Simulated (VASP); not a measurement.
Runs of VASP 6.6.1 on Mg. The structure is that of space group P6/mmm (No. 191), or close to it. The cells are those of the table. This isn't the form of Mg at room conditions, which is hcp.

```csv
cell,gap on the mesh (eV),pressure (GPa)
"a = 2.870, b = 2.870, c = 3.438 Å, angles 90.0, 90.0, 120.0°, 1 atom",none,2.5
"a = 2.955, b = 2.955, c = 3.245 Å, angles 90.0, 90.0, 120.0°, 1 atom",none,(a)
"a = 3.001, b = 3.001, c = 3.146 Å, angles 90.0, 90.0, 120.0°, 1 atom",none,-0.3
"a = 3.286, b = 3.286, c = 2.624 Å, angles 90.0, 90.0, 120.0°, 1 atom",none,1.1
```

Alike in all rows: task single point; level LDA; potentials or basis VASP PAW LDA potentials, release 64 (Mg); no spin polarisation; k mesh 21 × 21 × 18; cutoff (eV) 600; smearing gaussian 0.15 eV.

**Question.** Fill in the values left out.

**Answer.** (a) 0.4.

Caveats: the stress differs along the axes, from -5 to 6 GPa (at least some runs); the stress differs along the axes, from -3 to 2 GPa (at least some runs); the stress differs along the axes, from -5 to 14 GPa (at least some runs).

A gap of «none» marks levels without a gap at the run's occupations.

Timing: 4 timed runs behind this (LDA single point) took 45 to 63 s of wall time each, on one MPI rank of Intel Xeon (Emerald Rapids). Launch command: `mpirun -np 1 vasp_std > vasp.out`. The hosts were shared, so the times are rough.
